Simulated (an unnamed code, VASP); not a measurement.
## HfS2 in VASP and in the unnamed code

INCAR

```
PREC = Accurate ; ENCUT = 400
EDIFF = 1E-6 ; ISMEAR = 0
SIGMA = 0.04 ; LREAL = False
LASPH = True ; NELM = 120
ALGO = Normal ; ISIF = 2
LWAVE = False ; LCHARG = True
LDIPOL = True ; IDIPOL = 3
DIPOL = 0.5 0.5 0.400 ; GGA = PE
IVDW = 12 ; LELF = True
LVHAR = True ; LVACPOTAV = True
NBANDS = 18 ; GGA_COMPAT = False
NELMDL = -8
```

KPOINTS

```
regular mesh
0
Gamma
  12 12 1
```

The input POSCAR:

```
HfS2
1.0
    3.5943749694      0.0000000000      0.0000000000
   -1.7971874847      3.1128200342      0.0000000000
    0.0000000000      0.0000000000     22.4800000000
S Hf
2 1
Direct
    0.3333333333      0.6666666667      0.3345871518
    0.6666666667      0.3333333333      0.4649965312
    0.0000000000      0.0000000000      0.3997065223
```

Input for the unnamed code:

```yaml
crystal:
  lattice:
    - [3.5943749694, 0.0, 0.0]
    - [-1.7971874847, 3.1128200342, 0.0]
    - [0.0, 0.0, 22.48]
  atoms:
    - { symbol: S, position: [0.3333333333, 0.6666666667, 0.3345871518] }
    - { symbol: Hf, position: [0.0, 0.0, 0.3997065223] }
    - { symbol: S, position: [0.6666666667, 0.3333333333, 0.4649965312] }
basis:
  ecutwfc: 420
kpoints:
  mp_grid: { grid: [12, 12, 1] }
hamiltonian:
  xc: pbe
  dispersion: d3bj
  pseudopotentials: { kind: paw, paw: { folder: soft_1 } }
scf:
  occupations: { method: gaussian, width: 0.04 }
  n_extra_bands: 7
  max_iter: 160
output:
  forces: true
  eigenvalues: true
efield:
  axis: 3
  dipole_correction: true
```

Alike in both runs: task single point; functional PBE; dispersion D3(BJ); k mesh 12 × 12 × 1; occupations gaussian, width 0.04 eV; no spin polarisation.

```csv
,VASP,unnamed code
version,VASP 6.6.1,unnamed code
potentials or method,"VASP PAW PBE potentials, release 64 (S, Hf_pv)","scalar-relativistic, plane waves, PAW"
plane-wave cutoff (eV),400,420
valence electrons in the cell,22,38
```

```csv
,VASP,unnamed code,unnamed code less VASP
gap on the k mesh at the Fermi level (eV),1.14,1.13,-0.017
least direct gap on the mesh (eV),2.07,2.04,-0.022
rms of the force components (eV/Å),0.032,0.014,-0.0172
```

VASP's potentials hold 22 valence electrons a cell and the unnamed code's 38, so a difference there can come from the potentials and not from the codes.

Neither program's run includes spin-orbit coupling.

Cost of the runs:

- unnamed code: 8.5 s of wall time on 2 threads of an Intel Xeon Platinum 8259CL (Skylake/Cascade Lake), started by `dft run input.yaml --threads 2 --pin off --max-ram 5120MiB --backend cpu --events-out ev --progress --plain --runs-dir out`.

Each run was timed once on a shared host, so it is rough. A run may also have computed things that aren't shown. The unnamed code was a development build. These times show the scale of the cost.
